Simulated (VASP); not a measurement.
# MoS2 in VASP: single point with PBEsol+D4

Aim: the single point of MoS2 with PBEsol+D4.

All numbers are computed with VASP 6.6.1; they aren't measurements. Logs are shortened: lines on timing, memory, paths and dates and some standing lists are left out, and cuts for length are marked.

## Step 1: The cell of the first run

The cell holds a slab with vacuum, 9 atoms: a = 3.184 Å, b = 3.184 Å, c = 28.387 Å, α = 90.00°, β = 90.00°, γ = 120.00°.

## Step 2: Single point, PBEsol+D4

Input file INCAR:

```
PREC = Accurate
ENCUT = 500
EDIFF = 1E-6
ISMEAR = -1
SIGMA = 0.1
LREAL = F
LASPH = T
NELM = 120
ALGO = Normal
ISIF = 2
LWAVE = F
LCHARG = T
GGA = PS
IVDW = 13
LELF = T
LVHAR = T
NBANDS = 49
GGA_COMPAT = F
```

Input file KPOINTS:

```
Automatic mesh
0
Gamma
  9 9 1
```

Input file POSCAR:

```
MoS2
1.0
    3.1840155200      0.0000000000      0.0000000000
   -1.5920077600      2.7574383264      0.0000000000
    0.0000000000      0.0000000000     28.3873198000
Mo S
3 6
Direct
    0.6666666667      0.3333333333      0.0000000000
    0.3333333333      0.6666666667      0.7914918192
    0.3333333333      0.6666666667      0.2085081808
    0.3333333333      0.6666666667      0.0542508902
    0.3333333333      0.6666666667      0.9457491098
    0.6666666667      0.3333333333      0.8457763193
    0.6666666667      0.3333333333      0.1542236807
    0.6666666667      0.3333333333      0.2627732977
    0.6666666667      0.3333333333      0.7372267023
```

Potentials or basis: VASP PAW PBE potentials, release 64 (Mo_sv, S).

Command:

```console
$ cat potpaw_PBE.64/Mo_sv/POTCAR potpaw_PBE.64/S/POTCAR > POTCAR
$ mpirun -np 1 vasp_std > vasp.out
```

OUTCAR:

```text
PREC = Accurate
   ENCUT = 500
   EDIFF = 1E-6
   ISMEAR = -1
   LREAL = F
   LASPH = T
   NELM = 120
   ISIF = 2
   GGA = PS
   IVDW = 13

 ion  position               nearest neighbor table
   1  0.667  0.333  0.000-   4 2.40   5 2.40   4 2.40   5 2.40   4 2.40   5 2.40
   2  0.333  0.667  0.791-   9 2.40   9 2.40   9 2.40   6 2.40   6 2.40   6 2.40
   3  0.333  0.667  0.209-   8 2.40   8 2.40   8 2.40   7 2.40   7 2.40   7 2.40
   4  0.333  0.667  0.054-   1 2.40   1 2.40   1 2.40
   5  0.333  0.667  0.946-   1 2.40   1 2.40   1 2.40
   6  0.667  0.333  0.846-   2 2.40   2 2.40   2 2.40
   7  0.667  0.333  0.154-   3 2.40   3 2.40   3 2.40
   8  0.667  0.333  0.263-   3 2.40   3 2.40   3 2.40
   9  0.667  0.333  0.737-   2 2.40   2 2.40   2 2.40

  LATTYP: Found a hexagonal cell.
 ALAT       =     3.1840155200
 C/A-ratio  =     8.9155720573

  Lattice vectors:

 A1 = (   3.1840155200,   0.0000000000,   0.0000000000)
 A2 = (  -1.5920077600,   2.7574383264,   0.0000000000)
 A3 = (   0.0000000000,   0.0000000000,  28.3873198000)

Analysis of symmetry for initial positions (statically):
=====================================================================
 Subroutine PRICEL returns:
 Original cell was already a primitive cell.

 Routine SETGRP: Setting up the symmetry group for a
 hexagonal supercell.

 Subroutine GETGRP returns: Found 12 space group operations
 (whereof 12 operations were pure point group operations)
 out of a pool of 24 trial point group operations.

The static configuration has the point symmetry D_3h.

Analysis of symmetry for dynamics (positions and initial velocities):
=====================================================================
 Subroutine PRICEL returns:
 Original cell was already a primitive cell.

 Routine SETGRP: Setting up the symmetry group for a
 hexagonal supercell.

 Subroutine GETGRP returns: Found 12 space group operations
 (whereof 12 operations were pure point group operations)
 out of a pool of 24 trial point group operations.

The dynamic configuration has the point symmetry D_3h.

 Subroutine INISYM returns: Found 12 space group operations
 (whereof 12 operations are pure point group operations),
 and found     1 'primitive' translations

[... 96 lines left out ...]
   LREAL  =      F    real-space projection
   EDIFFG = 0.1E-04   stopping-criterion for IOM
   NSW    =      0    number of steps for IOM
   IBRION =     -1    ionic relax: 0-MD 1-quasi-New 2-CG
   NFREE  =      0    steps in history (QN), initial steepest desc. (CG)
   ISIF   =      2    stress and relaxation
   ISYM   =      2    0-nonsym 1-usesym 2-fastsym
   POTIM  = 0.5000    time-step for ionic-motion
   TEBEG  =    0.0;   TEEND  =   0.0 temperature during run
   PSTRESS=    0.0 pullay stress
   NELECT =      78.0000    total number of electrons
   NUPDOWN=      -1.0000    fix difference up-down
   EMIN   =  10.00;   EMAX   =-10.00  energy-range for DOS
   EFERMI =   0.00;   METHOD = LEGACY
   ISMEAR =    -1;   SIGMA  =   0.10  broadening in eV -4-tet -1-fermi 0-gaus
   EFERMI_NEDOS =   21; number of points for ismear=-14 and -15
   IALGO  =     38    algorithm
   IMIX   =      4    mixing-type and parameters
     AMIX     =   0.40;   BMIX     =  1.00
     AMIX_MAG =   1.60;   BMIX_MAG =  1.00
  volume/ion in A,a.u.               =      27.69       186.88
  Fermi-wavevector in a.u.,A,eV,Ry     =   1.111487  2.100407 16.808697  1.235404
  Thomas-Fermi vector in A             =   2.248051
   LORBIT       =      0    0 simple, 1 ext, 2 COOP (PROOUT), +10 PAW based schemes
   GGA     = PS    functional components
   LHFCALC =     F    Hartree Fock is set to
   AEXX    =    0.0000 exact exchange contribution
   IVDW    =    13    specifies the selected vdW correction
   LEPSILON=     F    determine dielectric tensor
   LRPA    =     F    only Hartree local field effects (RPA)
 non-spin polarized calculation
  energy-cutoff  :      500.00
  volume of cell :      249.23
 maximum number of plane-waves:      6354
 NGX is ok and might be reduce to    24

 number of electron      78.0000000 magnetization

 Free energy of the ion-electron system (eV)
  ---------------------------------------------------
  ext. energy  EPLUGINS =         0.00000000
  ---------------------------------------------------
  free energy    TOTEN  =       -70.24525289 eV

  energy without entropy =      -70.24327570  energy(sigma->0) =      -70.24426430

 E-fermi :   3.3259     XC(G=0):  -7.3601

 val. band max:        3.0499686799   @ k =   0.0000   0.0000   0.0000
 cond. band min:       3.8238023013   @ k =   0.3333   0.3333   0.0000
 fundamental gap:      0.7738336214
 Fermi energy:         3.3259060463

 k-point     1 :       0.0000    0.0000    0.0000
  band No.  band energies     occupation
      1     -58.5192      2.00000
      2     -58.5140      2.00000
      3     -58.5140      2.00000
      4     -32.7008      2.00000
      5     -32.6962      2.00000
      6     -32.6962      2.00000
[... 613 lines left out ...]
     48       5.8392      0.00000
     49       7.1102      0.00000

------------------------ aborting loop because EDIFF is reached ----------------------------------------

  DFT-D4 for vdW energy calculation

  Edisp (eV):   -1.99934

  FORCE on cell =-STRESS in cart. coord.  units (eV):
  Direction    XX          YY          ZZ          XY          YZ          ZX
  --------------------------------------------------------------------------------------
  -------------------------------------------------------------------------------------
  Total      -5.26021    -5.26021    -0.00534    -0.00000     0.00000    -0.00000
  in kB     -33.81491   -33.81491    -0.03435    -0.00000     0.00000    -0.00000
  external pressure =      -22.55 kB  Pullay stress =        0.00 kB

 VOLUME and BASIS-vectors are now :
 -----------------------------------------------------------------------------
  energy-cutoff  :      500.00
  volume of cell :      249.23
      direct lattice vectors                 reciprocal lattice vectors
     3.184015520  0.000000000  0.000000000     0.314068821  0.181327718  0.000000000
    -1.592007760  2.757438326  0.000000000     0.000000000  0.362655437  0.000000000
     0.000000000  0.000000000 28.387319800     0.000000000  0.000000000  0.035226996

 POSITION                                       TOTAL-FORCE (eV/Angst)
 -----------------------------------------------------------------------------------
      1.59201      0.91915      0.00000         0.000000     -0.000000     -0.000000
     -0.00000      1.83829     22.46833        -0.000000     -0.000000     -0.003465
     -0.00000      1.83829      5.91899         0.000000      0.000000      0.003465
     -0.00000      1.83829      1.54004        -0.000000      0.000000     -0.003438
     -0.00000      1.83829     26.84728        -0.000000      0.000000      0.003438
      1.59201      0.91915     24.00932         0.000000     -0.000000     -0.005769
      1.59201      0.91915      4.37800         0.000000     -0.000000      0.005769
      1.59201      0.91915      7.45943        -0.000000      0.000000      0.001489
      1.59201      0.91915     20.92789        -0.000000      0.000000     -0.001489
 -----------------------------------------------------------------------------------
    total drift:                               -0.000000      0.000000      0.000000

  FREE ENERGIE OF THE ION-ELECTRON SYSTEM (eV)
  ---------------------------------------------------
  free  energy   TOTEN  =       -72.2445935437 eV

  energy  without entropy=      -72.2426163541  energy(sigma->0) =      -72.24360495
```

OSZICAR:

```text
N       E                     dE             d eps       ncg     rms          rms(c)
DAV:   1     0.671123739646E+03    0.67112E+03   -0.41974E+04  1392   0.138E+03
DAV:   2    -0.305515299566E+02   -0.70168E+03   -0.67899E+03  1441   0.356E+02
DAV:   3    -0.731400203864E+02   -0.42588E+02   -0.41723E+02  1448   0.792E+01
[... 16 lines left out ...]
DAV:  20    -0.702452324497E+02   -0.31052E-04   -0.85204E-07   960   0.202E-03    0.250E-03
DAV:  21    -0.702452435833E+02   -0.11134E-04   -0.21269E-07   856   0.103E-03    0.159E-03
DAV:  22    -0.702452509401E+02   -0.73569E-05   -0.32733E-07   880   0.111E-03    0.472E-04
DAV:  23    -0.702452525997E+02   -0.16596E-05   -0.44824E-08   800   0.506E-04    0.263E-04
DAV:  24    -0.702452528920E+02   -0.29226E-06   -0.15058E-08   752   0.238E-04
   1 F= -.72244594E+02 E0= -.72243605E+02  d E =-.197719E-02
```

Wall time 4.8 min (1 thread of Intel Xeon 8481C, shared host); peak memory 0.39 GiB.

What came out:

| Quantity | Value |
| --- | --- |
| Free energy | -72.2446 eV |
| Largest force | 0.006 eV/Å |
| Band gap on the k mesh | 0.77 eV (least direct gap 1.57 eV) |
| Dispersion energy per atom | -0.222 eV |

Forces in eV/Å, atoms in the order of the input:
```
Mo   0.000  0.000  0.000
Mo   0.000  0.000 -0.003
Mo   0.000  0.000  0.003
S    0.000  0.000 -0.003
S    0.000  0.000  0.003
S    0.000  0.000 -0.006
S    0.000  0.000  0.006
S    0.000  0.000  0.001
S    0.000  0.000 -0.001
```

Caveat: there is no dipole correction, which matters where the two faces differ; the PAW data sets were made with another functional, which shifts forces and pressure a little.
